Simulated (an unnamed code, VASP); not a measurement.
Al2Cu: VASP beside the unnamed code

File INCAR:

```
SYSTEM = Al2Cu
  ALGO = Fast
  EDIFF = 1E-7
  ENCUT = 520
  ISIF = 2
  ISMEAR = 0
  LASPH = .True.
  LCHARG = .False.
  LREAL = .False.
  LWAVE = .False.
  NBANDS = 16
  NELM = 60
  PREC = Accurate
  SIGMA = 0.15
```

KPOINTS

```
k-points
0
Gamma
  10 10 14
  0 0 0
```

The input POSCAR:

```
Al2Cu
1.0
    4.2309000000      0.0000000000      0.0000000000
    0.0000000000      4.2309000000      0.0000000000
    0.0000000000      0.0000000000      2.8966000000
Al Cu
2 1
Direct
    0.5000000000      0.0000000000      0.5000000000
    0.0000000000      0.5000000000      0.5000000000
    0.0000000000      0.0000000000      0.0000000000
```

Input for the unnamed code:

```yaml
crystal:
  lattice:
    - [4.2309, 0.0, 0.0]
    - [0.0, 4.2309, 0.0]
    - [0.0, 0.0, 2.8966]
  atoms:
    - { symbol: Al, position: [0.5, 0.0, 0.5] }
    - { symbol: Al, position: [0.0, 0.5, 0.5] }
    - { symbol: Cu, position: [0.0, 0.0, 0.0] }
basis:
  ecutwfc: 520.0
kpoints:
  mp_grid: { grid: [10, 10, 14] }
hamiltonian:
  xc: lda
  pseudopotentials: { kind: paw, paw: { folder: soft_1 } }
scf:
  occupations: { method: gaussian, width: 0.15 }
output:
  forces: true
  stress: true
  eigenvalues: true
```

Alike in both runs: task single point; functional LDA; k mesh 10 × 10 × 14; occupations gaussian, width 0.15 eV; no spin polarisation.

```csv
,VASP,unnamed code
version,VASP 6.6.1,unnamed code
potentials or method,"VASP PAW LDA potentials, release 64 (Al, Cu), cutoff 520 eV","scalar-relativistic, plane waves, PAW"
valence electrons in the cell,17,25
```

VASP gave:

* gap on the k mesh at the Fermi level (eV): none
* pressure (GPa): -9.0
* traceless stress, the component that is largest in VASP (GPa): 0.24

Problem. Estimate the unnamed code's values.

Solution. gap on the k mesh at the Fermi level (eV): none; pressure (GPa): -9.2; traceless stress, the component that is largest in VASP (GPa): 0.27.

LDA's correlation is that of Perdew and Zunger in VASP and of Perdew and Wang (1992) in the unnamed code. A gap of «none» marks a metal or a gap that the smearing closes. VASP's potentials hold 17 valence electrons a cell and the unnamed code's 25, so a difference there can come from the potentials and not from the codes.

How long it took:

|  | VASP | unnamed code |
| --- | --- | --- |
| wall time | not given | 11 s |
| run on | 1 core | 2 threads |
| processor | Intel Xeon 6975P-C (Granite Rapids) | Arm Neoverse N1 |
| launch command | `mpirun -np 1 vasp_std > vasp.out` | `dft run input.yaml --threads 2 --pin off --max-ram 4096MiB --backend cpu --events-out ev --progress --plain --runs-dir out` |

Each run was timed once on a shared host, so it is rough. A time includes anything else that the run computed. The unnamed code was a development build. These times show the scale of the cost.
